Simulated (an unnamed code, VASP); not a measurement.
SiC in VASP and in the unnamed code

The input POSCAR:

```
SiC
1.0
   -1.5387796673     -2.6652445653      0.0000000000
    1.5387796672     -2.6652445654      0.0000000000
   -0.0000000001     -2.6652445653     10.0767691650
Si C
4 4
Direct
    0.0363145237      0.0363145237      0.5940376193
    0.6196478570      0.6196478570      0.0940376193
   -0.1720465910     -0.1720465910      0.3440931819
   -0.4220465910     -0.4220465910      0.8440931819
    0.1303313312      0.1303313312      0.4060040042
    0.2136646646      0.2136646646      0.9060040042
    0.9216679027     -0.0783320973      0.1566641945
    0.6716679027     -0.3283320972      0.6566641945
```

INCAR.step1

```
SYSTEM = SiC
PREC = Accurate ; ENCUT = 520
ISMEAR = 0 ; SIGMA = 0.05
LREAL = .False. ; LASPH = .True.
NELM = 100 ; NBANDS = 26
GGA = PE ; ALGO = Normal
EDIFF = 1E-4 ; LWAVE = .True.
LCHARG = .False.
```

The input INCAR.step2:

```
SYSTEM = SiC
PREC = Accurate ; ENCUT = 520
EDIFF = 1E-6 ; ISMEAR = 0
SIGMA = 0.05 ; LREAL = .False.
LASPH = .True. ; NELM = 100
ALGO = Normal ; ISIF = 2
LWAVE = .False. ; LCHARG = .False.
METAGGA = R2SCAN ; LMIXTAU = .True.
NBANDS = 26 ; ISTART = 1
```

KPOINTS

```
regular mesh
0
Gamma
  8 8 3
  0 0 0
```

Input for the unnamed code:

```yaml
crystal:
  lattice:
    - [-1.5387796673, -2.6652445653, 0.0]
    - [1.5387796672, -2.6652445654, 0.0]
    - [-1.0e-10, -2.6652445653, 10.076769165]
  atoms:
    - { symbol: Si, position: [0.0363145237, 0.0363145237, 0.5940376193] }
    - { symbol: Si, position: [0.619647857, 0.619647857, 0.0940376193] }
    - { symbol: Si, position: [-0.172046591, -0.172046591, 0.3440931819] }
    - { symbol: Si, position: [-0.422046591, -0.422046591, 0.8440931819] }
    - { symbol: C, position: [0.1303313312, 0.1303313312, 0.4060040042] }
    - { symbol: C, position: [0.2136646646, 0.2136646646, 0.9060040042] }
    - { symbol: C, position: [0.9216679027, -0.0783320973, 0.1566641945] }
    - { symbol: C, position: [0.6716679027, -0.3283320972, 0.6566641945] }
basis:
  ecutwfc: 500
kpoints:
  mp_grid: { grid: [8, 8, 3] }
hamiltonian:
  xc: r2scan
scf:
  occupations: { method: gaussian, width: 0.05 }
output:
  forces: true
  stress: true
  eigenvalues: true
```

Alike in both runs: task single point; functional r2SCAN; k mesh 8 × 8 × 3; occupations gaussian, width 0.05 eV; no spin polarisation.

|  | VASP | unnamed code |
| --- | --- | --- |
| version | VASP 6.6.1 | unnamed code |
| potentials or method | VASP PAW PBE potentials, release 64 (Si, C) | scalar-relativistic, plane waves, PAW |
| plane-wave cutoff (eV) | 520 | 500 |
| valence electrons in the cell | 32 | 32 |

The unnamed code gave:

* gap on the k mesh at the Fermi level (eV): 0.87
* least direct gap on the mesh (eV): 1.48
* pressure (GPa): -1.7
* traceless stress, the component that is largest in VASP (GPa): -8.66
* rms of the force components (eV/Å): 0.372

Problem. Estimate VASP's values.

Solution. gap on the k mesh at the Fermi level (eV): 0.87; least direct gap on the mesh (eV): 1.47; pressure (GPa): -1.8; traceless stress, the component that is largest in VASP (GPa): -8.65; rms of the force components (eV/Å): 0.370.

VASP's potentials were made for PBE, not for r2SCAN. Atom by atom the forces differ by 0.006 eV/Å (rms over components). The functional is the same, so the differences come from potentials, cutoffs and numerics.

Run times:

- unnamed code: 4.8 s of wall time on 2 threads of an AMD EPYC 9R45 (Zen 5), started by `dft run input.yaml --threads 2 --pin off --max-ram 5120MiB --backend cpu --events-out ev --progress --plain --runs-dir out`.

Each run was timed once on a host shared with other jobs, which can slow it. A run may also have computed things that aren't shown. The unnamed code was a development build. These times show the scale of the cost.
